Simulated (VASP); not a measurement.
Runs of VASP 6.6.1 on TeRh. The structure is that of space group P6_3/mmc (No. 194), or close to it. The cells are those of the table. 

```csv
task,level,potentials or basis,cell,gap on the mesh (eV),pressure (GPa),relaxed volume (Å³/atom)
relaxation of cell and atoms,PBEsol+D3(BJ),"VASP PAW PBE potentials, release 64 (Te, Rh_pv)","relaxed from a = 3.990, b = 3.990, c = 5.660 Å, angles 90.0, 90.0, 120.0°, 4 atoms",none,0.0,18.85
single point,BLYP+D3(BJ),"VASP PAW PBE potentials, release 64 (Te, Rh_pv)","a = 4.000, b = 4.000, c = 5.748 Å, angles 90.0, 90.0, 120.0°, 4 atoms",none,0.3,-
single point,LDA,"VASP PAW LDA potentials, release 64 (Te, Rh_pv)","a = 3.965, b = 3.965, c = 5.604 Å, angles 90.0, 90.0, 120.0°, 4 atoms",none,0.2,-
relaxation of cell and atoms,LDA,"VASP PAW LDA potentials, release 64 (Te, Rh_pv)","relaxed from a = 3.990, b = 3.990, c = 5.660 Å, angles 90.0, 90.0, 120.0°, 4 atoms",none,0.0,(a)
```

Alike in all rows: no spin polarisation; k mesh 6 × 6 × 4; cutoff (eV) 500; smearing fermi-dirac 0.05 eV.

Q: Estimate the missing entries.

A: (a) 19.10.

Caveats: spin-orbit coupling is left out, which moves the levels of the heavy elements; the PAW data sets were made with another functional, which shifts forces and pressure a little (at least some runs); the dispersion term is far too large for a dense solid, which distorts pressure and volume (at least some runs).

A k mesh can miss the band edges, and the runs leave out spin-orbit coupling on Rh, Te.

A gap of «none» marks levels without a gap at the run's occupations.

Wall-clock times with 4 atoms in the input: LDA single point, 38 s; BLYP+D3(BJ) single point, 78 s; PBEsol+D3(BJ) cell relaxation, 3.5 min; LDA cell relaxation, 3.5 min. They ran on one MPI rank of various AMD EPYC and Intel Xeon processors. Launch command: `mpirun -np 1 vasp_std > vasp.out`. The times give a sense of scale, and aren't a controlled comparison. The hosts were shared with other jobs, which can slow a run.
